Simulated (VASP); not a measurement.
A run of VASP 6.6.1:

File INCAR:

```
SYSTEM = CsPbCl3
ALGO = Normal
EDIFF = 1E-6
ENCUT = 500
GGA = PE
GGA_COMPAT = .False.
ISIF = 2
ISMEAR = 0
LASPH = .True.
LCHARG = .False.
LREAL = .False.
LWAVE = .False.
NBANDS = 30
NELM = 120
PREC = Accurate
SIGMA = 0.01
```

File KPOINTS:

```
k-points
0
Gamma
  1 2 1
  0 0 0
```

File POSCAR:

```
CsPbCl3
1.0
    5.6798447700      0.0000000000      0.0000000000
    0.0000000000      5.6798447700      0.0000000000
    0.0000000000      0.0000000000      5.6798447700
Cs Pb Cl
1 1 3
Direct
    0.0000000000      0.0000000000      0.0000000000
    0.5000000000      0.5000000000      0.5000000000
    0.0000000000      0.5000000000      0.5000000000
    0.5000000000      0.0000000000      0.5000000000
    0.5880305748      0.5000000000      0.0000000000
```

Potentials or basis: VASP PAW PBE potentials, release 64 (Cs_sv, Pb_d, Cl).

The run is started by

```console
$ cat potpaw_PBE.64/Cs_sv/POTCAR potpaw_PBE.64/Pb_d/POTCAR potpaw_PBE.64/Cl/POTCAR > POTCAR
$ mpirun -np 1 vasp_std > vasp.out
```

Hardware: 1 thread of Intel(R) Xeon(R) Platinum 8375C CPU @ 2.90GHz (Ice Lake), with other jobs on the host.

**Question.** Estimate the wall time of this run.

**Answer.** Run time: 19 s on 1 thread of Intel(R) Xeon(R) Platinum 8375C CPU @ 2.90GHz (Ice Lake) (shared host), peak memory 0.24 GiB. Counts: scf iterations 13, k points 2.
